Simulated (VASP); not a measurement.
# KMgF3 in VASP: a series of runs, part 2 of 2

VASP 6.6.1.

## 6. Single point, PBEsol (biaxial strain in the a-b plane: -1.5 %, then relaxed in part)

File INCAR:

```
ALGO = Normal
EDIFF = 1E-6
ENCUT = 520
GGA = PS
ISIF = 2
ISMEAR = 0
LASPH = T
LCHARG = F
LREAL = F
LWAVE = F
NBANDS = 24
NELM = 100
PREC = Accurate
SIGMA = 0.02
```

File KPOINTS:

```
k-points
0
Gamma
  6 6 6
```

File POSCAR:

```
KMgF3
1.0
    3.9313849712      0.0000000000      0.0000000000
    0.0000000000      3.9313849712      0.0000000000
    0.0000000000      0.0000000000      4.0271750618
K Mg F
1 1 3
Direct
    0.5000000000      0.5000000000      0.5000000000
    0.0000000000      0.0000000000      0.0000000000
    0.0000000000      0.5000000000      0.0000000000
    0.0000000000      0.0000000000      0.5000000000
    0.5000000000      0.0000000000      0.0000000000
```

Potentials or basis: VASP PAW PBE potentials, release 64 (K_sv, Mg, F).

The run is started by

```
cat potpaw_PBE.64/K_sv/POTCAR potpaw_PBE.64/Mg/POTCAR potpaw_PBE.64/F/POTCAR > POTCAR
mpirun -np 1 vasp_std > vasp.out
```

OUTCAR:

```text
EDIFF = 1E-6
   ENCUT = 520
   GGA = PS
   ISIF = 2
   ISMEAR = 0
   LASPH = T
   LREAL = F
   NELM = 100
   PREC = Accurate

 ion  position               nearest neighbor table
   1  0.500  0.500  0.500-   4 2.78   4 2.78   4 2.78   4 2.78   5 2.81   3 2.81   5 2.81   5 2.81
                             3 2.81   5 2.81   3 2.81   3 2.81   2 3.43   2 3.43   2 3.43   2 3.43
   2  0.000  0.000  0.000-   3 1.97   5 1.97   3 1.97   5 1.97   4 2.01   4 2.01   1 3.43   1 3.43
                             1 3.43   1 3.43   1 3.43   1 3.43   1 3.43   1 3.43
[... 857 lines left out ...]
  -------------------------------------------------------------------------------------
  Total        0.8397419      0.8397419     -0.1422014      0.0000000      0.0000000      0.0000000
  in kB       21.6154729     21.6154729     -3.6603525      0.0000000      0.0000000      0.0000000
  external PRESSURE =      13.1901978 kB  Pullay stress =       0.0000000 kB

 VOLUME and BASIS-vectors are now :
 -----------------------------------------------------------------------------
  energy-cutoff  :      520.00
  volume of cell :       62.24
      direct lattice vectors                 reciprocal lattice vectors
     3.931384971  0.000000000  0.000000000     0.254363286  0.000000000  0.000000000
     0.000000000  3.931384971  0.000000000     0.000000000  0.254363286  0.000000000
     0.000000000  0.000000000  4.027175062     0.000000000  0.000000000  0.248313020

 POSITION                                       TOTAL-FORCE (eV/Angst)
 -----------------------------------------------------------------------------------
      1.96569      1.96569      2.01359         0.000000      0.000000      0.000000
      0.00000      0.00000      0.00000         0.000000      0.000000      0.000000
      0.00000      1.96569      0.00000         0.000000      0.000000      0.000000
      0.00000      0.00000      2.01359         0.000000      0.000000      0.000000
      1.96569      0.00000      0.00000         0.000000      0.000000      0.000000
 -----------------------------------------------------------------------------------
    total drift:                                0.000000     -0.000000      0.000000

  FREE ENERGIE OF THE ION-ELECTRON SYSTEM (eV)
  ---------------------------------------------------
  free  energy   TOTEN  =       -25.2486752170 eV

  energy  without entropy=      -25.2486752170  energy(sigma->0) =      -25.24867522
```

OSZICAR:

```text
N       E                     dE             d eps       ncg     rms          rms(c)
DAV:   1     0.217927895518E+03    0.21793E+03   -0.17412E+04  2008   0.128E+03
DAV:   2    -0.154849381215E+02   -0.23341E+03   -0.22542E+03  2376   0.341E+02
DAV:   3    -0.265751259296E+02   -0.11090E+02   -0.11023E+02  2760   0.695E+01
DAV:   4    -0.271204011235E+02   -0.54528E+00   -0.54520E+00  2568   0.909E+00
DAV:   5    -0.271235976473E+02   -0.31965E-02   -0.31965E-02  2552   0.745E-01    0.817E+00
DAV:   6    -0.252784560956E+02    0.18451E+01   -0.57630E+00  2240   0.175E+01    0.415E+00
DAV:   7    -0.252587362007E+02    0.19720E-01   -0.24193E-01  2320   0.278E+00    0.246E+00
DAV:   8    -0.252490942109E+02    0.96420E-02   -0.65460E-02  2416   0.234E+00    0.304E-01
DAV:   9    -0.252485189825E+02    0.57523E-03   -0.13546E-02  2528   0.812E-01    0.147E-01
DAV:  10    -0.252487014999E+02   -0.18252E-03   -0.80926E-04  2296   0.193E-01    0.112E-01
DAV:  11    -0.252486792642E+02    0.22236E-04   -0.84386E-05  2464   0.692E-02    0.538E-02
DAV:  12    -0.252486751095E+02    0.41547E-05   -0.52277E-05  2176   0.531E-02    0.398E-03
DAV:  13    -0.252486752170E+02   -0.10751E-06   -0.20219E-06  2208   0.843E-03
   1 F= -.25248675E+02 E0= -.25248675E+02  d E =-.273487E-14
```

stdout:

```text
POSCAR found type information on POSCAR K MgF
 POSCAR found :  3 types and       5 ions
 scaLAPACK will be used
 -----------------------------------------------------------------------------
|                                                                             |
|                                                                             |
|     You enforced a specific xc type in the INCAR file but a different       |
|     I HOPE YOU KNOW WHAT YOU ARE DOING!                                     |
|                                                                             |
 -----------------------------------------------------------------------------

 LDA part: xc-table for (Slater+PW92), standard interpolation
 POSCAR, INCAR and KPOINTS ok, starting setup
 FFT: planning ... GRIDC
 FFT: planning ... GRID_SOFT
 FFT: planning ... GRID
 WAVECAR not read
 entering main loop
```

Run time: 64 s. Hardware: 1 thread of Oxide Virtual Turin-like, shared host; peak memory 0.17 GiB.

Results:

```yaml
Free_energy: -25.2487 eV
Pressure: 1.3 GPa
Band_gap_on_the_k_mesh: 7.23 eV (least direct gap 7.57 eV)
```

Caveat: the cell differs from its parent crystal (biaxial strain in the a-b plane: -1.5 %, then relaxed in part); the PAW data sets were made with another functional, which shifts forces and pressure a little. A k mesh can miss the band edges.

## 7. The runs side by side

```tsv
cell	gap on the mesh (eV)	pressure (GPa)
a = 3.991 Å, 5 atoms	7.09	-0.4
a = 3.872, b = 3.872, c = 4.066 Å, 5 atoms	7.37	3.3
a = 3.872, b = 3.872, c = 4.063 Å, 5 atoms	7.38	3.4
a = 3.931, b = 3.931, c = 4.027 Å, 5 atoms	7.23	1.3
```

Alike in all rows: task single point; level PBEsol; potentials or basis VASP PAW PBE potentials, release 64 (K_sv, Mg, F); no spin polarisation; k mesh 6 × 6 × 6; cutoff (eV) 520; smearing gaussian 0.02 eV.

Caveats: the PAW data sets were made with another functional, which shifts forces and pressure a little; the stress differs along the axes, from -0 to 5 GPa (at least some runs).

Total energies depend on the potentials used, so only differences within one code and one set of settings carry meaning.
